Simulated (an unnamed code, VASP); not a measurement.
# Two plane-wave programs on CsBr

```
Cs Br
1.0
     4.50454   -0.02854   -0.12858
    -0.02854    4.38479    0.02032
    -0.12858    0.02032    4.27001
Cs Br
1 1
Cartesian
  0.0937 0.0319 0.0269
  2.0800 2.1564 2.0540
```

Change from the starting cell: all atoms moved at random, cell strained at random.

Alike in both runs: task single point; functional PBE; k mesh 6 × 6 × 6; occupations gaussian, width 0.02 eV; no spin polarisation.

```csv
,VASP,unnamed code
version,VASP 6.6.1,unnamed code
potentials or method,"VASP PAW PBE potentials, release 64 (Cs_sv, Br), cutoff 520 eV","scalar-relativistic, plane waves, PAW"
valence electrons in the cell,16,16
```

|  | VASP | unnamed code | unnamed code less VASP |
| --- | --- | --- | --- |
| gap on the k mesh at the Fermi level (eV) | 4.16 | 4.17 | +0.011 |
| least direct gap on the mesh (eV) | 4.17 | 4.18 | +0.009 |
| pressure (GPa) | 0.3 | 0.3 | -0.04 |
| traceless stress, the component that is largest in VASP (GPa) | -0.60 | -0.60 | +0.003 |
| rms of the force components (eV/Å) | 0.096 | 0.093 | -0.0024 |

Atom by atom the forces differ by 0.002 eV/Å (rms over components).

Neither program's run includes spin-orbit coupling.

How long it took:

|  | VASP | unnamed code |
| --- | --- | --- |
| wall time | not given | 26 s |
| run on | 1 core | 1 thread |
| processor | AMD EPYC 7R13 (Zen 3) | not recorded |
| launch command | `mpirun -np 1 vasp_std > vasp.out` | `dft run input.yaml --threads 1 --pin off --max-ram 1331MiB --backend cpu --events-out ev --progress --plain --runs-dir out` |

Each time is that of a single run on a shared host, so it is rough. A time includes anything else that the run computed. The unnamed code was a development build.
